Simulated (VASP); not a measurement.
# SbAu2 (P6/mmm) in VASP: further runs

SbAu2 is run at these levels: PBE; tasks: relaxation of cell and atoms, single point.

Everything below comes from runs of VASP 6.6.1. Logs are shortened: lines on timing, memory, paths and dates and some standing lists are left out, and cuts for length are marked.

## (1) The cell of the first run

The structure is hexagonal, space group P6/mmm (No. 191). Conventional cell: a = 4.667 Å, b = 4.667 Å, c = 3.516 Å, α = 90.00°, β = 90.00°, γ = 120.00°. Within 4.2 Å of Sb (site symmetry 6/mmm) lie 12 Au at 3.22 Å and 2 Sb at 3.52 Å. Within 3.6 Å of Au (site symmetry -6m2) lie 5 Au at 2.69 to 3.52 Å and 6 Sb at 3.22 Å.

## (2) Relaxation of cell and atoms, PBE

Contents of INCAR:

```
PREC     = Accurate       # precision mode
ENCUT    = 600            # plane-wave cutoff, eV
EDIFF    = 1E-6           # SCF threshold, eV
ISMEAR   = 0              # smearing method
SIGMA    = 0.1            # smearing width, eV
LREAL    = F              # projectors in reciprocal space
LASPH    = T              # aspherical terms in the spheres
NELM     = 60             # most SCF steps
ALGO     = Normal         # electronic algorithm
ISIF     = 3              # what is computed and relaxed
LWAVE    = F              # write WAVECAR
LCHARG   = F              # write CHGCAR
GGA      = PE             # functional
IBRION   = 2              # ionic algorithm
NSW      = 90             # ionic steps
EDIFFG   = -0.04          # ionic threshold
```

Contents of KPOINTS:

```
Automatic mesh
0
Gamma
  6 6 6
```

Contents of POSCAR:

```
SbAu2
1.0
    4.6667468052      0.0000000000      0.0000000000
   -2.3333734026      4.0415212863      0.0000000000
    0.0000000000      0.0000000000      3.5160474056
Sb Au
1 2
Direct
    0.0000000000      0.0000000000      0.0000000000
    0.3333333333      0.6666666667      0.5000000000
    0.6666666667      0.3333333333      0.5000000000
```

Potentials or basis: VASP PAW PBE potentials, release 64 (Sb, Au).

On the command line:

```bash
cat potpaw_PBE.64/Sb/POTCAR potpaw_PBE.64/Au/POTCAR > POTCAR
mpirun -np 1 vasp_std > vasp.out
```

OUTCAR:

```text
PREC = Accurate
   ENCUT = 600
   EDIFF = 1E-6
   ISMEAR = 0
   LREAL = F
   LASPH = T
   NELM = 60
   ISIF = 3
   GGA = PE
   IBRION = 2
   NSW = 90
   EDIFFG = -0.04

 ion  position               nearest neighbor table
   1  0.000  0.000  0.000-   2 3.22   3 3.22   2 3.22   3 3.22   2 3.22   2 3.22   3 3.22   3 3.22
                             3 3.22   3 3.22   2 3.22   2 3.22
   2  0.333  0.667  0.500-   3 2.69   3 2.69   3 2.69   1 3.22   1 3.22   1 3.22   1 3.22   1 3.22
                             1 3.22
   3  0.667  0.333  0.500-   2 2.69   2 2.69   2 2.69   1 3.22   1 3.22   1 3.22   1 3.22   1 3.22
                             1 3.22

  LATTYP: Found a hexagonal cell.
 ALAT       =     4.6667468052
 C/A-ratio  =     0.7534257915

  Lattice vectors:

 A1 = (   4.6667468052,   0.0000000000,   0.0000000000)
 A2 = (  -2.3333734026,   4.0415212863,   0.0000000000)
 A3 = (   0.0000000000,   0.0000000000,   3.5160474056)

Analysis of symmetry for initial positions (statically):
=====================================================================
 Subroutine PRICEL returns:
 Original cell was already a primitive cell.

 Routine SETGRP: Setting up the symmetry group for a
 hexagonal supercell.

 Subroutine GETGRP returns: Found 24 space group operations
 (whereof 24 operations were pure point group operations)
 out of a pool of 24 trial point group operations.

The static configuration has the point symmetry D_6h.

Analysis of symmetry for dynamics (positions and initial velocities):
=====================================================================
 Subroutine PRICEL returns:
 Original cell was already a primitive cell.

 Routine SETGRP: Setting up the symmetry group for a
 hexagonal supercell.

 Subroutine GETGRP returns: Found 24 space group operations
 (whereof 24 operations were pure point group operations)
 out of a pool of 24 trial point group operations.

The dynamic configuration has the point symmetry D_6h.

 Subroutine INISYM returns: Found 24 space group operations
 (whereof 24 operations are pure point group operations),
 and found     1 'primitive' translations

----------------------------------------------------------------------------------------

                                     Primitive cell

  volume of cell :      66.3153

  direct lattice vectors                    reciprocal lattice vectors
[... 99 lines left out ...]
   PSTRESS=    0.0 pullay stress
   NELECT =      27.0000    total number of electrons
   NUPDOWN=      -1.0000    fix difference up-down
   EMIN   =  10.00;   EMAX   =-10.00  energy-range for DOS
   EFERMI =   0.00;   METHOD = LEGACY
   ISMEAR =     0;   SIGMA  =   0.10  broadening in eV -4-tet -1-fermi 0-gaus
   EFERMI_NEDOS =   21; number of points for ismear=-14 and -15
   IALGO  =     38    algorithm
   IMIX   =      4    mixing-type and parameters
     AMIX     =   0.40;   BMIX     =  1.00
     AMIX_MAG =   1.60;   BMIX_MAG =  1.00
  volume/ion in A,a.u.               =      22.11       149.17
  Fermi-wavevector in a.u.,A,eV,Ry     =   1.213365  2.292927 20.031241  1.472255
  Thomas-Fermi vector in A             =   2.348819
   LORBIT       =      0    0 simple, 1 ext, 2 COOP (PROOUT), +10 PAW based schemes
   GGA     = PE    functional components
   LHFCALC =     F    Hartree Fock is set to
   AEXX    =    0.0000 exact exchange contribution
   IVDW    =     0    specifies the selected vdW correction
   LEPSILON=     F    determine dielectric tensor
   LRPA    =     F    only Hartree local field effects (RPA)
 conjugate gradient relaxation of ions
 non-spin polarized calculation
 Gauss-broadening in eV      SIGMA  =   0.10
  energy-cutoff  :      600.00
  volume of cell :       66.32
 maximum number of plane-waves:      2240
 NGX is ok and might be reduce to    40

--------------------------------------- Ionic step        1  -------------------------------------------

 number of electron      27.0000004 magnetization

 Free energy of the ion-electron system (eV)
  ---------------------------------------------------
  ext. energy  EPLUGINS =         0.00000000
  ---------------------------------------------------
  free energy    TOTEN  =       -10.09849084 eV

  energy without entropy =      -10.09397268  energy(sigma->0) =      -10.09623176

------------------------ aborting loop because EDIFF is reached ----------------------------------------

  FORCE on cell =-STRESS in cart. coord.  units (eV):
  Direction    XX          YY          ZZ          XY          YZ          ZX
  --------------------------------------------------------------------------------------
  -------------------------------------------------------------------------------------
  Total        0.6096093      0.6096093     -1.2357851      0.0000000     -0.0000000      0.0000000
  in kB       14.7281545     14.7281545    -29.8565563      0.0000000     -0.0000000      0.0000000
  external PRESSURE =      -0.1334158 kB  Pullay stress =       0.0000000 kB
[... 172 lines left out ...]
--------------------------------------- Ionic step        6  -------------------------------------------

 number of electron      26.9999999 magnetization

 Free energy of the ion-electron system (eV)
  ---------------------------------------------------
  ext. energy  EPLUGINS =         0.00000000
  ---------------------------------------------------
  free energy    TOTEN  =       -10.22156349 eV

  energy without entropy =      -10.21780514  energy(sigma->0) =      -10.21968431

 E-fermi :   8.5535     XC(G=0): -11.4425

 val. band max:        8.4782994268   @ k =   0.1667   0.0000   0.1667
 cond. band min:       8.5894111438   @ k =   0.1667   0.1667   0.0000
 fundamental gap:      0.1111117171
 Fermi energy:         8.5534644122

 k-point     1 :       0.0000    0.0000    0.0000
  band No.  band energies     occupation
      1      -3.2971      2.00000
      2       3.1232      2.00000
      3       3.1232      2.00000
      4       3.1824      2.00000
      5       3.9696      2.00000
      6       4.0858      2.00000
[... 457 lines left out ...]
      4       3.1732      2.00000
      5       3.5301      2.00000
      6       3.6997      2.00000
[... 9 lines left out ...]
     16      11.2316      0.00000
     17      11.4013      0.00000

 [... further k-points ...]

------------------------ aborting loop because EDIFF is reached ----------------------------------------

  FORCE on cell =-STRESS in cart. coord.  units (eV):
  Direction    XX          YY          ZZ          XY          YZ          ZX
  --------------------------------------------------------------------------------------
  -------------------------------------------------------------------------------------
  Total        0.0498898      0.0498898      0.0567166     -0.0000000      0.0000000      0.0000000
  in kB        1.2641193      1.2641193      1.4370984     -0.0000000      0.0000000      0.0000000
  external PRESSURE =       1.3217790 kB  Pullay stress =       0.0000000 kB
[... 18 lines left out ...]
  FREE ENERGIE OF THE ION-ELECTRON SYSTEM (eV)
  ---------------------------------------------------
  free  energy   TOTEN  =       -10.2215634905 eV

  energy  without entropy=      -10.2178051382  energy(sigma->0) =      -10.21968431

 reached required accuracy - stopping structural energy minimisation
```

CONTCAR:

```text
SbAu2
   1.00000000000000
     4.8489065053221099    0.0000000000000000    0.0000000000000000
    -2.4244532526610549    4.1992762141476963    0.0000000000000000
     0.0000000000000000   -0.0000000000000000    3.1053917518296275
  Sb              Au
     1     2
Direct
     0.0000000000000000    0.0000000000000000    0.0000000000000000
     0.3333333332999970    0.6666666667000030    0.5000000000000000
     0.6666666667000030    0.3333333332999970    0.5000000000000000

  0.00000000E+00  0.00000000E+00  0.00000000E+00
  0.00000000E+00  0.00000000E+00  0.00000000E+00
  0.00000000E+00  0.00000000E+00  0.00000000E+00
```

It took 60 s on 1 thread of AMD EPYC 9R45 (Zen 5), shared host; peak memory 0.2 GiB.

What came out:

```
Free energy                           : -10.2216 eV
Relaxed volume                        : 21.08 Å³/atom
Relaxed cell                          : a = 4.849 Å, b = 4.849 Å, c = 3.105 Å, α = 90.00°, β = 90.00°, γ = 120.00°
Space group after relaxing (to 0.1 Å) : P6/mmm (No. 191)
Energy gained by relaxing             : 41.0 meV/atom
Ionic steps                           : 6
Pressure after relaxing               : 0.1 GPa
Band gap on the k mesh                : zero (an odd number of electrons rules out a gap without spin polarisation)
```

Step by step:
```tsv
step	energy change (eV)	largest force (eV/Å)	pressure (GPa)	volume (Å³)
1	0.0000	0.0000	-0.01	66.32
2	-0.0324	0.0000	-0.97	66.28
3	-0.0926	0.0000	-2.96	65.93
4	-0.1112	0.0000	-1.85	64.86
5	-0.1227	0.0000	-0.33	63.58
6	-0.1231	0.0000	0.13	63.23
```

Final structure:
```
Sb Au
1.0
     4.84891    0.00000    0.00000
    -2.42445    4.19928    0.00000
     0.00000    0.00000    3.10539
Sb Au
1 2
Direct
  0.00000 0.00000 0.00000
  0.33333 0.66667 0.50000
  0.66667 0.33333 0.50000
```

Levels at points of the mesh, in eV from the Fermi level:
| k point | band 10 | band 11 | band 12 | band 13 | band 14 | band 15 | band 16 | band 17 |
| --- | --- | --- | --- | --- | --- | --- | --- | --- |
| (0.00, 0.00, 0.00) | -3.31 | -2.84 | -2.84 | 0.53 | 0.53 | 2.07 | 2.07 | 3.80 |
| (0.50, 0.00, 0.00) | -3.06 | -2.99 | -2.70 | -2.60 | -0.60 | 4.58 | 4.99 | 7.15 |
| (0.00, 0.00, 0.50) | -4.16 | -2.25 | -1.97 | 1.20 | 1.56 | 1.56 | 2.03 | 5.56 |
| (0.50, 0.00, 0.50) | -2.83 | -2.29 | -1.79 | -1.42 | -0.32 | 1.81 | 2.29 | 2.68 |

Caveat: spin-orbit coupling is left out, which moves the levels of the heavy elements.

## (3) Single point, PBE

This run uses another cell than the first one, of 21.11 Å³/atom.

Contents of INCAR:

```
ALGO = Fast ; EDIFF = 1E-7
ENCUT = 520 ; GGA = PE
ISIF = 2 ; ISMEAR = 0
LASPH = True ; LCHARG = True
LELF = True ; LREAL = False
LVHAR = True ; LWAVE = False
NBANDS = 20 ; NELM = 80
PREC = Accurate ; SIGMA = 0.1
```

Contents of KPOINTS:

```
k-points
0
Gamma
  12 12 16
```

Contents of POSCAR:

```
SbAu2
1.0
    4.9247824754      0.0000000000      0.0000000000
   -2.4623912377      4.2649867319      0.0000000000
    0.0000000000      0.0000000000      3.0156222177
Sb Au
1 2
Direct
    0.0000000000      0.0000000000      0.0000000000
    0.3333333333      0.6666666667      0.5000000000
    0.6666666667      0.3333333333      0.5000000000
```

Potentials or basis: VASP PAW PBE potentials, release 64 (Sb, Au).

On the command line:

```bash
cat potpaw_PBE.64/Sb/POTCAR potpaw_PBE.64/Au/POTCAR > POTCAR
mpirun -np 1 vasp_std > vasp.out
```

OUTCAR:

```text
EDIFF = 1E-7
   ENCUT = 520
   GGA = PE
   ISIF = 2
   ISMEAR = 0
   LASPH = True
   LREAL = False
   NELM = 80
   PREC = Accurate

 ion  position               nearest neighbor table
   1  0.000  0.000  0.000-   2 3.22   3 3.22   2 3.22   3 3.22   3 3.22   3 3.22   2 3.22   2 3.22
                             3 3.22   3 3.22   2 3.22   2 3.22
   2  0.333  0.667  0.500-   3 2.84   3 2.84   3 2.84   1 3.22   1 3.22   1 3.22   1 3.22   1 3.22
                             1 3.22
   3  0.667  0.333  0.500-   2 2.84   2 2.84   2 2.84   1 3.22   1 3.22   1 3.22   1 3.22   1 3.22
                             1 3.22

  LATTYP: Found a hexagonal cell.
 ALAT       =     4.9247824754
 C/A-ratio  =     0.6123361250

  Lattice vectors:

 A1 = (   4.9247824754,   0.0000000000,   0.0000000000)
 A2 = (  -2.4623912377,   4.2649867319,   0.0000000000)
 A3 = (   0.0000000000,   0.0000000000,   3.0156222177)

Analysis of symmetry for initial positions (statically):
=====================================================================
 Subroutine PRICEL returns:
 Original cell was already a primitive cell.

[... 170 lines left out ...]

  energy without entropy =      -10.17657139  energy(sigma->0) =      -10.17968844

 E-fermi :   8.4995     XC(G=0): -11.4370

 val. band max:        8.4956229009   @ k =   0.2500   0.2500   0.2500
 cond. band min:       8.5038661828   @ k =   0.0000   0.0000   0.2500
 fundamental gap:      0.0082432819
 Fermi energy:         8.4994626240

 k-point     1 :       0.0000    0.0000    0.0000
  band No.  band energies     occupation
      1      -3.3428      2.00000
      2       2.9610      2.00000
      3       3.0656      2.00000
      4       3.0656      2.00000
      5       3.6054      2.00000
      6       4.0689      2.00000
[... 541 lines left out ...]
     19      17.7115      0.00000
     20      18.9488      0.00000

 [... further k-points ...]

------------------------ aborting loop because EDIFF is reached ----------------------------------------

  FORCE on cell =-STRESS in cart. coord.  units (eV):
  Direction    XX          YY          ZZ          XY          YZ          ZX
  --------------------------------------------------------------------------------------
  -------------------------------------------------------------------------------------
  Total       -0.1017658     -0.1017658     -0.0925984      0.0000000     -0.0000000      0.0000000
  in kB       -2.5741329     -2.5741329     -2.3422443      0.0000000     -0.0000000      0.0000000
  external PRESSURE =      -2.4968367 kB  Pullay stress =       0.0000000 kB

 VOLUME and BASIS-vectors are now :
 -----------------------------------------------------------------------------
  energy-cutoff  :      520.00
  volume of cell :       63.34
      direct lattice vectors                 reciprocal lattice vectors
     4.924782475  0.000000000  0.000000000     0.203054654  0.117233659  0.000000000
    -2.462391238  4.264986732  0.000000000     0.000000000  0.234467318  0.000000000
     0.000000000  0.000000000  3.015622218     0.000000000  0.000000000  0.331606524

 POSITION                                       TOTAL-FORCE (eV/Angst)
 -----------------------------------------------------------------------------------
      0.00000      0.00000      0.00000        -0.000000      0.000000     -0.000000
     -0.00000      2.84332      1.50781        -0.000000      0.000000     -0.000000
      2.46239      1.42166      1.50781         0.000000     -0.000000      0.000000
 -----------------------------------------------------------------------------------
    total drift:                               -0.000000     -0.000000      0.000000

  FREE ENERGIE OF THE ION-ELECTRON SYSTEM (eV)
  ---------------------------------------------------
  free  energy   TOTEN  =       -10.1828054974 eV

  energy  without entropy=      -10.1765713897  energy(sigma->0) =      -10.17968844
```

OSZICAR:

```text
N       E                     dE             d eps       ncg     rms          rms(c)
DAV:   1     0.145159148448E+03    0.14516E+03   -0.12080E+04  6840   0.118E+03
DAV:   2    -0.642814284456E+01   -0.15159E+03   -0.14511E+03  7716   0.248E+02
DAV:   3    -0.107921131750E+02   -0.43640E+01   -0.43104E+01  7804   0.414E+01
DAV:   4    -0.108234256765E+02   -0.31313E-01   -0.31297E-01  7516   0.392E+00
DAV:   5    -0.108237435545E+02   -0.31788E-03   -0.31787E-03  7756   0.436E-01    0.851E+00
RMM:   6    -0.102261567815E+02    0.59759E+00   -0.19410E+00  6852   0.901E+00    0.643E+00
RMM:   7    -0.101919949889E+02    0.34162E-01   -0.70896E-02  6898   0.168E+00    0.363E+00
RMM:   8    -0.101834500829E+02    0.85449E-02   -0.29924E-02  6947   0.113E+00    0.491E-01
RMM:   9    -0.101828645724E+02    0.58551E-03   -0.36875E-03  7067   0.361E-01    0.169E-01
RMM:  10    -0.101828033933E+02    0.61179E-04   -0.41944E-04  7433   0.139E-01    0.683E-02
RMM:  11    -0.101828089541E+02   -0.55607E-05   -0.85500E-05  7398   0.679E-02    0.290E-02
RMM:  12    -0.101828053554E+02    0.35986E-05   -0.31258E-05  7333   0.381E-02    0.757E-03
RMM:  13    -0.101828058679E+02   -0.51251E-06   -0.75030E-06  7601   0.174E-02    0.684E-03
RMM:  14    -0.101828054685E+02    0.39941E-06   -0.13412E-06  7221   0.789E-03    0.830E-04
RMM:  15    -0.101828054974E+02   -0.28847E-07   -0.40951E-07  5705   0.414E-03
   1 F= -.10182805E+02 E0= -.10179688E+02  d E =-.623411E-02
```

Wall time 92 s (1 thread of AMD EPYC 9R45 (Zen 5), shared host); peak memory 0.31 GiB.

Results:

| Quantity | Value |
| --- | --- |
| Free energy | -10.1828 eV |
| Pressure | -0.2 GPa |
| Band gap on the k mesh | zero (an odd number of electrons rules out a gap without spin polarisation) |

Levels at points of the mesh, in eV from the Fermi level:
| k point | band 11 | band 12 | band 13 | band 14 | band 15 | band 16 |
| --- | --- | --- | --- | --- | --- | --- |
| (0.00, 0.00, 0.00) | -2.81 | -2.81 | 0.41 | 0.41 | 1.86 | 1.86 |
| (0.50, 0.00, 0.00) | -3.00 | -2.72 | -2.69 | -0.81 | 4.25 | 5.76 |
| (0.00, 0.00, 0.50) | -2.21 | -1.91 | 1.33 | 1.62 | 1.62 | 1.97 |
| (0.50, 0.00, 0.50) | -2.35 | -1.74 | -1.34 | 0.05 | 1.89 | 2.42 |

Caveat: spin-orbit coupling is left out, which moves the levels of the heavy elements.

The gap in the log of VASP goes by the Fermi energy; the results here count the filled bands.